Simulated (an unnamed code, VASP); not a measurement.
Two plane-wave programs on WSe2

```xyz
6
Lattice="3.2790 0.0000 0.0000 -1.6395 2.8397 0.0000 0.0000 0.0000 12.7879" Properties=species:S:1:pos:R:3 pbc="T T T"
W     0.0000    2.7331    3.1970
W     1.6395    0.9466    9.5909
Se    0.0000    1.8931    7.9066
Se    1.6395    0.9466    1.5126
Se    0.0000    1.8931   11.2753
Se    1.6395    0.9466    4.8813
```

Alike in both runs: task single point; functional PBE; dispersion D3(BJ); k mesh 9 × 9 × 2; occupations gaussian, width 0.05 eV; no spin polarisation.

|  | VASP | unnamed code |
| --- | --- | --- |
| version | VASP 6.6.1 | unnamed code |
| potentials or method | VASP PAW PBE potentials, release 64 (W_sv, Se) | scalar-relativistic, plane waves, PAW |
| plane-wave cutoff (eV) | 520 | 420 |
| valence electrons in the cell | 52 | 92 |

The unnamed code gave:

- gap on the k mesh at the Fermi level (eV): none
- pressure (GPa): 24.5
- traceless stress, the component that is largest in VASP (GPa): 26.36
- rms of the force components (eV/Å): 6.103

Problem. Estimate VASP's values.

Solution. gap on the k mesh at the Fermi level (eV): none; pressure (GPa): 24.8; traceless stress, the component that is largest in VASP (GPa): 26.48; rms of the force components (eV/Å): 6.120.

Atom by atom the forces differ by 0.025 eV/Å (rms over components). A gap of «none» marks a metal or a gap that the smearing closes. VASP's potentials hold 52 valence electrons a cell and the unnamed code's 92, so a difference there can come from the potentials and not from the codes.

Spin-orbit coupling is off throughout.

Time and hardware:

|  | VASP | unnamed code |
| --- | --- | --- |
| wall time | not given | 48 s |
| run on | 1 core | 2 threads |
| processor | Intel Xeon 6975P-C (Granite Rapids) | Arm Neoverse N1 |
| launch command | `mpirun -np 1 vasp_std > vasp.out` | `dft run input.yaml --threads 2 --pin off --max-ram 4096MiB --backend cpu --events-out ev --progress --plain --runs-dir out` |

Each run was timed once on a shared host, so it is rough. A time includes anything else that the run computed. The unnamed code was a development build. These times show the scale of the cost.
